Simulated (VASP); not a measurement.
The system is ZnSnP2.

```
CELL_PARAMETERS angstrom
-2.85113 2.85113 5.71686
2.85113 -2.85113 5.71686
2.85113 2.85113 -5.71686
ATOMIC_POSITIONS crystal
Zn 0.75000 0.25000 0.50000
Zn 0.00000 0.00000 0.00000
Sn 0.25000 0.75000 0.50000
Sn 0.50000 0.50000 0.00000
P 0.37500 0.35279 0.47779
P 0.64721 0.12500 0.02221
P 0.10279 0.62500 0.97779
P 0.87500 0.89721 0.52221
```

```yaml
Program: VASP 6.6.1
Task: relaxation of cell and atoms
Functional: PBEsol
Potentials_or_basis: VASP PAW PBE potentials, release 64 (Zn, Sn_d, P)
Cutoff: 500 eV
k_mesh: 6 × 6 × 6
Occupations: fermi-dirac, width 0.02 eV
Spin: no spin polarisation
```

At the start: pressure -2.7 GPa; volume 23.24 Å³/atom.

Question: How do energy, volume and symmetry change on relaxing?

Answer: Over 7 steps the energy falls by 8.3 meV/atom and the volume is 22.31 Å³/atom (-4.0 %); space group I-42d (No. 122, to 0.1 Å) before and after.

The path:
```
step  energy change (eV)  largest force (eV/Å)  pressure (GPa)  volume (Å³)
   1              0.0000                0.0119           -2.72       185.89
   2             -0.0512                0.1382            1.36       175.48
   3             -0.0642                0.0971            0.01       178.59
   4             -0.0655                0.0523            0.01       178.51
   5             -0.0660                0.0010            0.01       178.41
   6             -0.0660                0.0007            0.01       178.41
   7             -0.0660                0.0016           -0.01       178.45
```

Final structure:
```xyz
8
Lattice="-2.8125 2.8125 5.6396 2.8125 -2.8125 5.6396 2.8125 2.8125 -5.6396" Properties=species:S:1:pos:R:3 pbc="T T T"
Zn    0.0000    2.8125    2.8198
Zn    0.0000    0.0000    0.0000
Sn    2.8125    0.0000    2.8198
Sn    0.0000    0.0000    5.6396
P     1.2712    1.4063    1.4099
P    -1.4063    1.5413    4.2297
P     4.2188    1.2712   -1.4099
P     1.5413    1.4063    7.0495
```

Caveat: the PAW data sets were made with another functional, which shifts forces and pressure a little.

The PBEsol cell relaxation behind this (8 atoms in its input) took 36 min on one MPI rank of virtual AMD Turin. Launch command: `mpirun -np 1 vasp_std > vasp.out`. The host was shared with other jobs, which can slow a run.
